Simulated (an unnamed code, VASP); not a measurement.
# One calculation of NaS7, two programs

Contents of INCAR:

```
ALGO = Normal
EDIFF = 1E-6
EDIFFG = -0.04
ENCUT = 600
GGA = PE
IBRION = 2
ISIF = 3
ISMEAR = 0
LASPH = True
LCHARG = False
LREAL = False
LWAVE = False
NELM = 60
NSW = 90
PREC = Accurate
SIGMA = 0.1
```

The input KPOINTS:

```
k-points
0
Gamma
  4 4 4
```

POSCAR

```
NaS7
1.0
    0.0000000000      4.4383600400      4.4383600400
    4.4383600400      0.0000000000      4.4383600400
    4.4383600400      4.4383600400      0.0000000000
Na S
1 7
Direct
    0.0000000000      0.0000000000      0.0000000000
    0.5000000000      0.5000000000      0.5000000000
    0.5000000000      0.0000000000      0.0000000000
    0.5000000000      0.0000000000      0.5000000000
    0.0000000000      0.5000000000      0.5000000000
    0.0000000000      0.5000000000      0.0000000000
    0.5000000000      0.5000000000      0.0000000000
    0.0000000000      0.0000000000      0.5000000000
```

Input for the unnamed code:

```yaml
crystal:
  lattice:
    - [0.0, 4.43836004, 4.43836004]
    - [4.43836004, 0.0, 4.43836004]
    - [4.43836004, 4.43836004, 0.0]
  atoms:
    - { symbol: Na, position: [0.0, 0.0, 0.0] }
    - { symbol: S, position: [0.5, 0.5, 0.5] }
    - { symbol: S, position: [0.5, 0.0, 0.0] }
    - { symbol: S, position: [0.5, 0.0, 0.5] }
    - { symbol: S, position: [0.0, 0.5, 0.5] }
    - { symbol: S, position: [0.0, 0.5, 0.0] }
    - { symbol: S, position: [0.5, 0.5, 0.0] }
    - { symbol: S, position: [0.0, 0.0, 0.5] }
basis:
  ecutwfc: 420
kpoints:
  mp_grid: { grid: [4, 4, 4] }
hamiltonian:
  xc: pbe
scf:
  occupations: { method: gaussian, width: 0.1 }
  lower_state_search: "off"
output:
  forces: true
  stress: true
  eigenvalues: true
relax:
  adjacent_minimum: "off"
  f_tol: 0.04
  max_steps: 70
  cell: { stress_tol: 0.4 }
```

Change from the starting cell: species swapped into the CuPt7 type (Fm-3m, No. 225).

Alike in both runs: task relaxation of cell and atoms; functional PBE; k mesh 4 × 4 × 4; occupations gaussian, width 0.1 eV; no spin polarisation.

```csv
,VASP,unnamed code
version,VASP 6.6.1,unnamed code
potentials or method,"VASP PAW PBE potentials, release 64 (Na_pv, S), cutoff 600 eV","scalar-relativistic, plane waves, PAW"
valence electrons in the cell,49,51
```

|  | VASP | unnamed code | unnamed code less VASP |
| --- | --- | --- | --- |
| gap on the k mesh at the Fermi level, each at its own relaxed structure (eV) | none | none | - |
| relaxed volume (Å³/atom) | 16.54 | 16.56 | +0.025 |
| relaxed length of the cell vector where the two differ most in proportion (Å) | 5.720 | 5.722 | +0.0029 |

A gap of «none» marks a metal or a gap that the smearing closes. VASP's potentials hold 49 valence electrons a cell and the unnamed code's 51, so a difference there can come from the potentials and not from the codes.

Noted on VASP's run: the volume moved by over 15 %.

Time and hardware:

- unnamed code: 19 s of wall time on 1 thread of an Arm Neoverse V1, started by `dft run input.yaml --threads 1 --pin off --max-ram 2048MiB --backend cpu --events-out ev --progress --plain --runs-dir out`.

Each run was timed once on a shared host, so it is rough. The unnamed code's time covers its whole relaxation, of 6 steps. The unnamed code was a development build.
